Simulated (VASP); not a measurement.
# Ni (Fm-3m) in VASP: a series of runs

The runs below take Ni through single point, with PBE.

Everything below comes from runs of VASP 6.6.1. Logs are shortened: lines on timing, memory, paths and dates and some standing lists are left out, and cuts for length are marked.

## Step 1: The cell of the first run

Symmetry: Fm-3m, No. 225, cubic system. Conventional cell: a = 3.538 Å, b = 3.538 Å, c = 3.538 Å, α = 90.00°, β = 90.00°, γ = 90.00°. Within 3.3 Å of Ni (site symmetry m-3m) lie 12 Ni at 2.50 Å.

## Step 2: Single point, PBE, collinear spin, ferromagnetic start

INCAR

```
SYSTEM = Ni
PREC = Accurate ; ENCUT = 520
EDIFF = 1E-7 ; ISMEAR = -1
SIGMA = 0.1 ; LREAL = .FALSE.
LASPH = .TRUE. ; NELM = 150
ALGO = Normal ; ISIF = 2
LWAVE = .FALSE. ; LCHARG = .FALSE.
ISPIN = 2 ; MAGMOM = 2 2
LORBIT = 11 ; LMAXMIX = 4
GGA = PE ; ISYM = 0
NBANDS = 21
```

KPOINTS

```
Automatic mesh
0
G
  8 14 11
  0 0 0
```

POSCAR

```
Ni
1.0
   -1.7692000000     -3.5384000000     -1.7692000000
   -1.7692000000      0.0000000000     -1.7692000000
    1.7692000000      0.0000000000     -1.7692000000
Ni
2
Direct
    0.0000000000      0.0000000000      0.0000000000
    0.5000000000      0.0000000000      0.5000000000
```

Potentials or basis: VASP PAW PBE potentials, release 64 (Ni).

Launch:

```console
cat potpaw_PBE.64/Ni/POTCAR > POTCAR
mpirun -np 1 vasp_std > vasp.out
```

OUTCAR:

```text
SYSTEM = Ni
   PREC = Accurate
   ENCUT = 520
   EDIFF = 1E-7
   ISMEAR = -1
   LREAL = .FALSE.
   LASPH = .TRUE.
   NELM = 150
   ISIF = 2
   ISPIN = 2
   LORBIT = 11
   GGA = PE
   ISYM = 0

 ion  position               nearest neighbor table
   1  0.000  0.000  0.000-   2 2.50   2 2.50   2 2.50   2 2.50   2 2.50   2 2.50   2 2.50   2 2.50

   2  0.500  0.000  0.500-   1 2.50   1 2.50   1 2.50   1 2.50   1 2.50   1 2.50   1 2.50   1 2.50

IMPORTANT INFORMATION: All symmetrisations will be switched off!
NOSYMM: (Re-)initialisation of all symmetry stuff for point group C_1.

----------------------------------------------------------------------------------------

                                     Primitive cell

  volume of cell :      22.1509

  direct lattice vectors                    reciprocal lattice vectors
    -1.769200000 -3.538400000 -1.769200000     0.000000000 -0.282613611  0.000000000
    -1.769200000  0.000000000 -1.769200000    -0.282613611  0.282613611 -0.282613611
     1.769200000  0.000000000 -1.769200000     0.282613611  0.000000000 -0.282613611

  length of vectors
     4.333637253  2.502026635  2.502026635     0.282613611  0.489501133  0.399676001

  position of ions in fractional coordinates (direct lattice)
     0.000000000  0.000000000  0.000000000
     0.500000000  0.000000000  0.500000000

  ion indices of the primitive-cell ions
   primitive index   ion index
                 1           1
                 2           2

----------------------------------------------------------------------------------------

 KPOINTS: Automatic mesh

Automatic generation of k-mesh.
 Grid dimensions read from file:
 generate k-points for:    8   14   11

 Generating k-lattice:

  Cartesian coordinates                     Fractional coordinates (reciprocal lattice)
     0.000000000 -0.035326701  0.000000000     0.125000000  0.000000000  0.000000000
    -0.020186686  0.020186686 -0.020186686     0.000000000  0.071428571  0.000000000
     0.025692146  0.000000000 -0.025692146     0.000000000  0.000000000  0.090909091

  Length of vectors
     0.035326701  0.034964367  0.036334182

  Shift w.r.t. Gamma in fractional coordinates (k-lattice)
     0.000000000  0.000000000  0.000000000

 -----------------------------------------------------------------------------
|                                                                             |
|           W    W    AA    RRRRR   N    N  II  N    N   GGGG   !!!           |
|           W    W   A  A   R    R  NN   N  II  NN   N  G    G  !!!           |
|           W    W  A    A  R    R  N N  N  II  N N  N  G       !!!           |
|           W WW W  AAAAAA  RRRRR   N  N N  II  N  N N  G  GGG   !            |
|           WW  WW  A    A  R   R   N   NN  II  N   NN  G    G                |
|           W    W  A    A  R    R  N    N  II  N    N   GGGG   !!!           |
|                                                                             |
[... 87 lines left out ...]
   LORBIT       =     11    0 simple, 1 ext, 2 COOP (PROOUT), +10 PAW based schemes
   GGA     = PE    functional components
   LHFCALC =     F    Hartree Fock is set to
   AEXX    =    0.0000 exact exchange contribution
   IVDW    =     0    specifies the selected vdW correction
   LEPSILON=     F    determine dielectric tensor
   LRPA    =     F    only Hartree local field effects (RPA)
 spin polarized calculation
  energy-cutoff  :      520.00
  volume of cell :       22.15
 maximum number of plane-waves:       613
   NGX = 17   NGY =  9   NGZ =  9

 number of electron      19.9999987 magnetization       1.2217571

 Free energy of the ion-electron system (eV)
  ---------------------------------------------------
  ext. energy  EPLUGINS =         0.00000000
  ---------------------------------------------------
  free energy    TOTEN  =       -10.99302790 eV

  energy without entropy =      -10.88193094  energy(sigma->0) =      -10.93747942

 E-fermi :   9.1118     XC(G=0): -13.1508

 val. band max:        9.1113686105   @ k =   0.3750   0.2143   0.3636
 cond. band min:       9.1124708246   @ k =   0.1250   0.0714   0.0000
 fundamental gap:      0.0011022140
 Fermi energy:         9.1117929528

 spin component 1

 k-point     1 :       0.0000    0.0000    0.0000
  band No.  band energies     occupation
      1       0.2393      1.00000
      2       4.5853      1.00000
      3       5.0404      1.00000
      4       6.7531      1.00000
      5       6.7534      1.00000
      6       6.7571      1.00000
[... 565 lines left out ...]
     20      37.7574      0.00000
     21      38.2572      0.00000

 [... further k-points ...]

 spin component 2

 k-point     1 :       0.0000    0.0000    0.0000
  band No.  band energies     occupation
      1       0.2044      1.00000
      2       4.9312      1.00000
      3       5.6295      1.00000
      4       7.4766      1.00000
      5       7.4794      1.00000
      6       7.4803      1.00000
[... 565 lines left out ...]
     20      37.7484      0.00000
     21      38.2177      0.00000

 [... further k-points ...]
[... 5 lines left out ...]
  --------------------------------------------------------------------------------------
  -------------------------------------------------------------------------------------
  Total       -0.4098135     -0.3951741     -0.4098163      0.0025611      0.0025610      0.0091007
  in kB      -29.6419041    -28.5830280    -29.6421038      0.1852421      0.1852385      0.6582576
  external PRESSURE =     -29.2890120 kB  Pullay stress =       0.0000000 kB

 VOLUME and BASIS-vectors are now :
 -----------------------------------------------------------------------------
  energy-cutoff  :      520.00
  volume of cell :       22.15
      direct lattice vectors                 reciprocal lattice vectors
    -1.769200000 -3.538400000 -1.769200000     0.000000000 -0.282613611  0.000000000
    -1.769200000  0.000000000 -1.769200000    -0.282613611  0.282613611 -0.282613611
     1.769200000  0.000000000 -1.769200000     0.282613611  0.000000000 -0.282613611

 POSITION                                       TOTAL-FORCE (eV/Angst)
 -----------------------------------------------------------------------------------
      0.00000      0.00000      0.00000        -0.000000      0.000000      0.000000
      0.00000     -1.76920     -1.76920         0.000000     -0.000000     -0.000000
 -----------------------------------------------------------------------------------
    total drift:                               -0.000000     -0.000000     -0.000000

  FREE ENERGIE OF THE ION-ELECTRON SYSTEM (eV)
  ---------------------------------------------------
  free  energy   TOTEN  =       -10.9930279025 eV

  energy  without entropy=      -10.8819309433  energy(sigma->0) =      -10.93747942

 total charge

# of ion       s       p       d       tot
------------------------------------------
    1        0.490   0.482   8.307   9.279
    2        0.490   0.482   8.307   9.279
--------------------------------------------------
tot          0.980   0.965  16.613  18.558

 magnetization (x)

# of ion       s       p       d       tot
------------------------------------------
    1       -0.007  -0.024   0.654   0.624
    2       -0.007  -0.024   0.654   0.624
--------------------------------------------------
tot         -0.013  -0.048   1.309   1.248
```

OSZICAR:

```text
N       E                     dE             d eps       ncg     rms          rms(c)
DAV:   1     0.977481605546E+02    0.97748E+02   -0.87989E+03 56674   0.135E+03
DAV:   2    -0.683420402530E+01   -0.10458E+03   -0.96230E+02 53135   0.235E+02
DAV:   3    -0.126108612103E+02   -0.57767E+01   -0.55796E+01 58798   0.635E+01
DAV:   4    -0.126883316220E+02   -0.77470E-01   -0.77403E-01 59648   0.680E+00
DAV:   5    -0.126906909836E+02   -0.23594E-02   -0.23592E-02 59767   0.117E+00    0.155E+01
DAV:   6    -0.117586347514E+02    0.93206E+00   -0.82413E+00 61097   0.596E+01    0.935E+00
DAV:   7    -0.110251033501E+02    0.73353E+00   -0.18308E+00 60689   0.251E+01    0.244E+00
DAV:   8    -0.110005234487E+02    0.24580E-01   -0.13000E-02 74552   0.126E+00    0.129E+00
DAV:   9    -0.109954145037E+02    0.51089E-02   -0.11537E-03 76679   0.757E-01    0.550E-01
DAV:  10    -0.109966579995E+02   -0.12435E-02   -0.12465E-02 69963   0.297E+00    0.870E-01
DAV:  11    -0.109930079766E+02    0.36500E-02   -0.64996E-03 68406   0.235E+00    0.609E-02
DAV:  12    -0.109930310282E+02   -0.23052E-04   -0.10848E-04 56923   0.866E-02    0.256E-02
DAV:  13    -0.109930284751E+02    0.25531E-05   -0.35151E-06 82482   0.211E-02    0.152E-02
DAV:  14    -0.109930279917E+02    0.48341E-06   -0.85328E-07 58066   0.933E-03    0.197E-03
DAV:  15    -0.109930279025E+02    0.89135E-07   -0.19408E-08 33654   0.208E-03
   1 F= -.10993028E+02 E0= -.10937479E+02  d E =-.111097E+00  mag=     1.2217
```

stdout:

```text
POSCAR found type information on POSCAR Ni
 POSCAR found :  1 types and       2 ions
 scaLAPACK will be used
 LDA part: xc-table for (Slater+PW92), standard interpolation
 -----------------------------------------------------------------------------
|                                                                             |
|           W    W    AA    RRRRR   N    N  II  N    N   GGGG   !!!           |
|           W    W   A  A   R    R  NN   N  II  NN   N  G    G  !!!           |
|           W    W  A    A  R    R  N N  N  II  N N  N  G       !!!           |
|           W WW W  AAAAAA  RRRRR   N  N N  II  N  N N  G  GGG   !            |
|           WW  WW  A    A  R   R   N   NN  II  N   NN  G    G                |
|           W    W  A    A  R    R  N    N  II  N    N   GGGG   !!!           |
|                                                                             |
|     Your reciprocal lattice and k-lattice belong to different lattice       |
|     classes:                                                                |
|                                                                             |
|        The reciprocal lattice is simple tetragonal,                         |
|        whereas your k-lattice is simple monoclinic.                         |
|                                                                             |
|     Results are often still useful ...                                      |
|                                                                             |
 -----------------------------------------------------------------------------

 POSCAR, INCAR and KPOINTS ok, starting setup
 FFT: planning ... GRIDC
 FFT: planning ... GRID_SOFT
 FFT: planning ... GRID
 WAVECAR not read
 entering main loop
```

Run time: 3.7 min. Hardware: 1 thread of AMD EPYC 9R45 (Zen 5), shared host; peak memory 0.43 GiB.

What came out:

- Free energy: -10.9930 eV
- Pressure: -2.9 GPa
- Net moment: 1.22 μB per cell
- Site moments: Ni +0.62 μB
- Valence electrons inside the program's atomic spheres: Ni 9.28

Stress tensor (GPa, compression positive):
```
-2.96  0.02  0.07
 0.02 -2.86  0.02
 0.07  0.02 -2.96
```

## Step 3: Single point, PBE, collinear spin, antiferromagnetic start

INCAR

```
PREC = Accurate
ENCUT = 520
EDIFF = 1E-6
ISMEAR = -1
SIGMA = 0.1
LREAL = F
LASPH = T
NELM = 150
ALGO = Normal
ISIF = 2
LWAVE = F
LCHARG = F
ISPIN = 2
MAGMOM = 2.8 -2.8
LORBIT = 11
LMAXMIX = 4
GGA = PE
ISYM = 0
NBANDS = 21
```

KPOINTS

```
Automatic mesh
0
Gamma
  8 14 11
```

POSCAR is that of step 2.

Potentials or basis: VASP PAW PBE potentials, release 64 (Ni).

Launch:

```console
cat potpaw_PBE.64/Ni/POTCAR > POTCAR
mpirun -np 1 vasp_std > vasp.out
```

It took 7.7 min on 1 thread of Intel Xeon 8259CL, shared host; peak memory 0.47 GiB.

The run converged. Its results:

| Quantity | Value |
| --- | --- |
| Free energy | -10.9246 eV |
| Pressure | -3.7 GPa |
| Band gap on the k mesh | zero (filled and empty bands overlap) |
| Net moment | 0.00 μB per cell |
| Valence electrons inside the program's atomic spheres | Ni 9.28 |

Stress tensor (GPa, compression positive):
```
-3.67  0.00 -0.05
 0.00 -3.88  0.00
-0.05  0.00 -3.67
```

Levels at points of the mesh, in eV from the Fermi level:
Spin up:
```csv
k point,band 7,band 8,band 9,band 10,band 11,band 12,band 13,band 14
"(0.00, 0.00, 0.00)",-0.76,-0.76,-0.05,0.14,0.14,2.59,9.36,14.84
"(0.50, 0.00, 0.00)",-0.99,-0.99,-0.99,-0.99,-0.41,-0.41,19.24,19.24
"(0.00, 0.50, 0.00)",-0.12,-0.12,-0.04,-0.04,-0.04,-0.04,5.93,5.93
"(0.50, 0.50, 0.00)",-1.19,-1.19,-0.78,-0.78,1.39,1.39,11.64,11.64
```
Spin down:
```
           k point  band 7  band 8  band 9  band 10  band 11  band 12  band 13  band 14
(0.00, 0.00, 0.00)   -0.76   -0.76   -0.05     0.14     0.14     2.59     9.36    14.84
(0.50, 0.00, 0.00)   -0.99   -0.99   -0.99    -0.99    -0.41    -0.41    19.24    19.24
(0.00, 0.50, 0.00)   -0.12   -0.12   -0.04    -0.04    -0.04    -0.04     5.93     5.93
(0.50, 0.50, 0.00)   -1.19   -1.19   -0.78    -0.78     1.39     1.39    11.64    11.64
```

Caveat: the cell stands under tension; the moments typed at the start vanished in this run.
